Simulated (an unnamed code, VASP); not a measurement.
**Two plane-wave programs on KTaO3**

```
CELL_PARAMETERS angstrom
3.99013 0.00000 0.00000
0.00000 3.99013 0.00000
0.00000 0.00000 3.99013
ATOMIC_POSITIONS crystal
K 0.50000 0.50000 0.50000
Ta 0.00000 0.00000 0.00000
O 0.50000 0.00000 0.00000
O 0.00000 0.50000 0.00000
O 0.00000 0.00000 0.50000
```

Alike in both runs: task single point; functional PBEsol; k mesh 4 × 4 × 4; occupations fermi-dirac, width 0.5 eV; no spin polarisation.

```csv
,VASP,unnamed code
version,VASP 6.6.1,unnamed code
potentials or method,"VASP PAW PBE potentials, release 64 (K_sv, Ta_pv, O)",plane waves
plane-wave cutoff (eV),600,420
valence electrons in the cell,38,40
```

```csv
,VASP,unnamed code,unnamed code less VASP
pressure (GPa),0.6,0.0,-0.59
```

VASP's potentials were made for PBE, not for PBEsol. VASP's potentials hold 38 valence electrons a cell and the unnamed code's 40, so a difference there can come from the potentials and not from the codes.

Spin-orbit coupling is off throughout.

Run times:

- unnamed code: 0.72 s of wall time on 4 threads of an Arm Neoverse V1, started by `dft run input.yaml --threads 4 --pin off --max-ram 4608MiB --backend cpu --events-out ev --progress --plain --runs-dir out`.

Each time is that of a single run on a host shared with other jobs, which can slow it. A run may also have computed things that aren't shown. The unnamed code was a development build. These times show the scale of the cost.
